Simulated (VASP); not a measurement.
# Ge: single point with PBE

Crystal: Ge.

```
CELL_PARAMETERS angstrom
3.99762 0.00000 0.00000
-1.99881 3.46204 0.00000
0.00000 0.00000 6.59282
ATOMIC_POSITIONS crystal
Ge 0.33333 0.66667 0.00037
Ge 0.66667 0.33333 0.50037
Ge 0.33333 0.66667 0.37463
Ge 0.66667 0.33333 0.87463
```

This isn't the form of Ge at room conditions, which is diamond.

```
Program             : VASP 6.6.1
Task                : single point
Functional          : PBE
Potentials or basis : VASP PAW PBE potentials, release 64 (Ge_d)
Cutoff              : 520 eV
k mesh              : 12 × 12 × 4
Occupations         : fermi-dirac, width 0.02 eV
Spin                : no spin polarisation
```

| Item | Value |
| --- | --- |
| Pressure | 2.9 GPa |
| Largest force | 0.009 eV/Å |
| Band gap on the k mesh | 0.11 eV |

Forces in eV/Å, atoms in the order of the input:
```
Ge   0.000  0.000  0.009
Ge   0.000  0.000  0.009
Ge   0.000  0.000 -0.009
Ge   0.000  0.000 -0.009
```

Levels at points of the mesh, in eV from the valence-band top:
| k point | band 26 | band 27 | band 28 | band 29 | band 30 | band 31 |
| --- | --- | --- | --- | --- | --- | --- |
| (0.00, 0.00, 0.00) | -0.16 | -0.09 | 0.00 | 0.11 | 0.11 | 2.26 |
| (0.50, 0.00, 0.00) | -3.08 | -2.82 | -1.45 | 0.53 | 1.65 | 3.57 |
| (0.00, 0.00, 0.50) | -0.87 | -0.87 | -0.87 | 0.68 | 0.68 | 3.36 |
| (0.50, 0.00, 0.50) | -2.55 | -2.42 | -2.42 | 0.53 | 0.53 | 2.12 |

It took 62 s on 1 thread of Intel(R) Xeon(R) 6975P-C (Granite Rapids), on a shared host, peak memory 0.27 GiB.

A k mesh can miss the band edges.
